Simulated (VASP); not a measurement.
Here is a VASP 6.6.1 calculation.

File INCAR:

```
SYSTEM = As
PREC = Accurate
ENCUT = 500
EDIFF = 1E-6
ISMEAR = -1
SIGMA = 0.05
LREAL = .False.
LASPH = .True.
NELM = 200
ALGO = Normal
ISIF = 2
LWAVE = .False.
LCHARG = .False.
ISPIN = 2
MAGMOM = 0.2 0.2
LORBIT = 11
NBANDS = 16
GGA_COMPAT = .False.
```

The input KPOINTS:

```
regular mesh
0
Gamma
  13 13 13
  0 0 0
```

POSCAR

```
As
1.0
    0.0000000000      2.9796189699      2.9796189699
    2.9796189699      0.0000000000      2.9796189699
    2.9796189699      2.9796189699      0.0000000000
As
2
Direct
   -0.1250000000     -0.1250000000     -0.1250000000
    0.1250000000      0.1250000000      0.1250000000
```

Potentials or basis: VASP PAW LDA potentials, release 64 (As).

Command:

```sh
$ cat potpaw_LDA.64/As/POTCAR > POTCAR
$ mpirun -np 1 vasp_std > vasp.out
```

(1) Predict the pressure.

(2) Predict the band gap on the k mesh.

(3) What does it give for the net moment?

Answers

(1) 0.3 GPa.

(2) zero (filled and empty bands overlap).

(3) 0.00 μB per cell.

Run time: the LDA single point behind this (2 atoms in its input) needed 88 s (wall time) on one MPI rank of Intel Xeon (Emerald Rapids). The host was shared, so the time is rough.
